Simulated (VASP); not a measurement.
Wanted: the native input for a VASP 6.6.1 run.

- Task: single point
- Functional: PBE
- Potentials or basis: VASP PAW PBE potentials, release 64 (Ti_sv)
- Cutoff: 520 eV
- k mesh: 11 × 11 × 1
- Occupations: gaussian, width 0.1 eV
- Spin: no spin polarisation
- Dipole correction: yes
- Further INCAR settings: ALGO = Normal; EDIFF = 1e-06; NBANDS = 51

The structure of Ti lies in POSCAR:

```
Ti
1.0
    3.2555055271      0.0000000000      0.0000000000
    0.0000000000      3.2555055271      0.0000000000
    0.0000000000      0.0000000000     24.7665165814
Ti
7
Direct
    0.5000000000      0.5000000000      0.3028282147
    0.0000000000      0.0000000000      0.3685521431
    0.5000000000      0.5000000000      0.4342760716
    0.0000000000      0.0000000000      0.5000000000
    0.5000000000      0.5000000000      0.5657239284
    0.0000000000      0.0000000000      0.6314478569
    0.5000000000      0.5000000000      0.6971717853
```

One way to write it, as run:

INCAR

```
SYSTEM = Ti
ALGO = Normal ; DIPOL = 0.5 0.5 0.500
EDIFF = 1E-6 ; ENCUT = 520
GGA = PE ; IDIPOL = 3
ISIF = 2 ; ISMEAR = 0
LASPH = .True. ; LCHARG = .False.
LDIPOL = .True. ; LREAL = .False.
LWAVE = .False. ; NBANDS = 51
NELM = 80 ; PREC = Accurate
SIGMA = 0.1
```

KPOINTS

```
k-points
0
Gamma
  11 11 1
  0 0 0
```

Potentials or basis: VASP PAW PBE potentials, release 64 (Ti_sv).

Run with:

```sh
$ cat potpaw_PBE.64/Ti_sv/POTCAR > POTCAR
$ mpirun -np 1 vasp_std > vasp.out
```

It gave:

| Quantity | Value |
| --- | --- |
| Largest force | 0.482 eV/Å |
| Band gap on the k mesh | zero (bands 42 and 43 overlap by 1.30 eV) |

Wall time 5 min on 1 thread of Intel(R) Xeon(R) 6975P-C (Granite Rapids), with other jobs on the host, peak memory 0.41 GiB.
